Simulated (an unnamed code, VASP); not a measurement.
**One calculation of Si7Ge, two programs**

File INCAR:

```
SYSTEM = Si7Ge
  PREC = Accurate
  ENCUT = 520
  EDIFF = 1E-6
  ISMEAR = 0
  SIGMA = 0.03
  LREAL = .False.
  LASPH = .True.
  NELM = 60
  ALGO = Normal
  ISIF = 2
  LWAVE = .False.
  LCHARG = .False.
  GGA = PS
  NBANDS = 31
```

File KPOINTS:

```
regular mesh
0
Gamma
  8 8 8
  0 0 0
```

POSCAR

```
Si7Ge
1.0
    5.5325864411      0.0000000000      0.0000000000
    0.0000000000      5.5325864411      0.0000000000
    0.0000000000      0.0000000000      5.3146025353
Si Ge
7 1
Direct
    0.2525986838      0.2525986838      0.2525986838
    0.0000000000      0.5000000000      0.5000000000
    0.5000000000      0.5000000000      0.0000000000
    0.5000000000      0.0000000000      0.5000000000
    0.7474013162      0.2525986838      0.7474013162
    0.7474013162      0.7474013162      0.2525986838
    0.2525986838      0.7474013162      0.7474013162
    0.0000000000      0.0000000000      0.0000000000
```

Input for the unnamed code:

```yaml
crystal:
  lattice:
    - [5.5325864411, 0.0, 0.0]
    - [0.0, 5.5325864411, 0.0]
    - [0.0, 0.0, 5.3146025353]
  atoms:
    - { symbol: Si, position: [0.2525986838, 0.2525986838, 0.2525986838] }
    - { symbol: Si, position: [0.0, 0.5, 0.5] }
    - { symbol: Si, position: [0.5, 0.5, 0.0] }
    - { symbol: Si, position: [0.5, 0.0, 0.5] }
    - { symbol: Si, position: [0.7474013162, 0.2525986838, 0.7474013162] }
    - { symbol: Si, position: [0.7474013162, 0.7474013162, 0.2525986838] }
    - { symbol: Si, position: [0.2525986838, 0.7474013162, 0.7474013162] }
    - { symbol: Ge, position: [0.0, 0.0, 0.0] }
basis:
  ecutwfc: 420
kpoints:
  mp_grid: { grid: [8, 8, 8] }
hamiltonian:
  xc: pbesol
  pseudopotentials: { kind: paw, paw: { folder: soft_1 } }
scf:
  occupations: { method: gaussian, width: 0.03 }
output:
  forces: true
  stress: true
  eigenvalues: true
```

Alike in both runs: task single point; functional PBEsol; k mesh 8 × 8 × 8; occupations gaussian, width 0.03 eV; no spin polarisation.

|  | VASP | unnamed code |
| --- | --- | --- |
| version | VASP 6.6.1 | unnamed code |
| potentials or method | VASP PAW PBE potentials, release 64 (Si, Ge_d) | scalar-relativistic, plane waves, PAW |
| plane-wave cutoff (eV) | 520 | 420 |
| valence electrons in the cell | 42 | 42 |

VASP gave:

```
gap on the k mesh at the Fermi level (eV)                     : 0.04
least direct gap on the mesh (eV)                             : 0.06
pressure (GPa)                                                : 0.0
traceless stress, the component that is largest in VASP (GPa) : 2.28
rms of the force components (eV/Å)                            : 0.006
```

Task: Estimate the unnamed code's values.

Result: gap on the k mesh at the Fermi level (eV): 0.05; least direct gap on the mesh (eV): 0.06; pressure (GPa): 0.0; traceless stress, the component that is largest in VASP (GPa): 2.28; rms of the force components (eV/Å): 0.006.

VASP's potentials were made for PBE, not for PBEsol, and the unnamed code warns of the same on its side. Atom by atom the forces differ by 0.003 eV/Å (rms over components).

How long it took:

|  | unnamed code | VASP |
| --- | --- | --- |
| wall time | 36 s | not given |
| run on | 2 threads | 1 core |
| processor | Arm Neoverse N1 | Intel Xeon Platinum 8488C (Sapphire Rapids) |
| launch command | `dft run input.yaml --threads 2 --pin off --max-ram 4096MiB --backend cpu --events-out ev --progress --plain --runs-dir out` | `mpirun -np 1 vasp_std > vasp.out` |

Each time is that of a single run on a host shared with other jobs, which can slow it. A run may also have computed things that aren't shown. The unnamed code was a development build.
